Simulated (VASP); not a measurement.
**SrGa15O24 (a cell with a defect): single point with PBE**

SrGa15O24 (a cell with a defect):

```xyz
40
Lattice="2.5290 1.4601 4.5413 -5.0580 2.9202 9.0826 0.0000 -5.8404 9.0826" Properties=species:S:1:pos:R:3 pbc="T T T"
Sr    0.0365    0.0327   12.0775
Ga    0.0950    0.0303    8.9188
Ga   -0.0169    0.0181    1.9987
Ga    0.0056    0.0066    4.8633
Ga   -0.0457   -2.9846   16.2323
Ga    0.0234   -3.0221   13.3446
Ga    0.0772   -2.9557    6.4848
Ga    0.0137   -2.9289    9.4955
Ga   -2.4974    1.5213   16.1961
Ga   -2.6305    1.5067   13.3445
Ga   -2.5571    1.4932    6.4684
Ga   -2.5510    1.4599    9.4221
Ga   -2.5536   -1.4513   20.7698
Ga   -2.5270   -1.4629   17.8906
Ga   -2.5672   -1.4926   11.0358
Ga   -2.5155   -1.4815   13.9604
O     0.7529    1.5937    5.6899
O     1.0243   -1.4488    5.6676
O    -1.7486   -0.0492    5.6272
O    -0.2852   -1.6775    8.0341
O     1.8009    0.1457    7.9848
O    -1.0129    1.3900    7.9668
O     0.8751   -1.3689   10.2444
O     1.0039   -4.3724   10.2148
O    -1.7973   -3.0350   10.1138
O    -0.7964   -4.5315   12.4471
O     1.7688   -2.7885   12.4972
O    -1.2038   -1.8028   12.5261
O    -1.7937    3.0628   10.1834
O    -1.6157   -0.0972   10.0622
O    -4.3038    1.3699   10.2748
O    -3.2595   -0.1267   12.4454
O    -0.9844    1.9823   12.4862
O    -3.5702    2.9802   12.5078
O    -1.7110    0.1416   14.6200
O    -1.5375   -2.9402   14.8066
O    -4.2722   -1.6145   14.7109
O    -3.3119   -2.9569   16.9624
O    -0.8261   -1.3603   16.9619
O    -3.3866   -0.0624   16.8885
```

```
Program                : VASP 6.6.1
Task                   : single point
Functional             : PBE
Potentials or basis    : VASP PAW PBE potentials, release 64 (Sr_sv, Ga_d, O)
Cutoff                 : 520 eV
k mesh                 : 2 × 2 × 2, shifted
Occupations            : fermi-dirac, width 0.01 eV
Spin                   : no spin polarisation
Dipole correction      : no
Charge                 : 1
Further INCAR settings : LREAL = Auto; ALGO = Normal; EDIFF = 1e-06; NBANDS = 200; NELECT = 348.0
```

- Largest force: 0.271 eV/Å

Forces in eV/Å, atoms in the order of the input:
```
Sr   0.157 -0.089  0.085
Ga  -0.117  0.022 -0.060
Ga   0.033  0.018 -0.076
Ga  -0.046  0.005  0.054
Ga  -0.065  0.045  0.011
Ga   0.007  0.087  0.016
Ga   0.002  0.020  0.022
Ga  -0.034  0.043 -0.035
Ga   0.044 -0.065  0.073
Ga   0.043 -0.041 -0.113
Ga   0.007 -0.008 -0.004
Ga   0.049  0.012 -0.038
Ga   0.027 -0.002 -0.072
Ga   0.048 -0.032  0.040
Ga   0.093  0.017  0.002
Ga  -0.049 -0.031 -0.025
O    0.026 -0.014 -0.007
O   -0.012  0.008  0.009
O    0.057 -0.017 -0.018
O    0.051  0.103 -0.061
O    0.044  0.036  0.019
O   -0.008  0.037 -0.024
O    0.032 -0.108  0.009
O   -0.001 -0.058  0.032
O   -0.081 -0.014  0.048
O    0.037 -0.050  0.032
O    0.025 -0.025 -0.037
O   -0.122 -0.023 -0.099
O   -0.039  0.036 -0.040
O    0.054 -0.038  0.000
O   -0.037  0.001 -0.009
O    0.014 -0.005  0.024
O   -0.203  0.116  0.136
O   -0.028 -0.002  0.026
O   -0.062  0.044  0.033
O    0.042  0.035 -0.013
O   -0.012  0.016  0.037
O    0.043 -0.045  0.083
O   -0.021 -0.140  0.001
O    0.000  0.106 -0.060
```

Levels at points of the mesh, in eV from the Fermi level:
```tsv
k point	band 171	band 172	band 173	band 174	band 175	band 176	band 177	band 178
(0.25, 0.25, 0.25)	-0.27	-0.23	-0.14	0.00	0.05	3.74	6.09	6.20
```

Wall time 27 min on 1 thread of Intel(R) Xeon(R) Platinum 8259CL CPU @ 2.50GHz (Skylake/Cascade Lake), with other jobs on the host, peak memory 0.68 GiB.

Caveat: the k points lie up to 0.58 Å⁻¹ apart; the cell carries a net charge on a neutralising background, which shifts energy and pressure; the cell is charged against a uniform background, so pressure and absolute levels hang on convention.
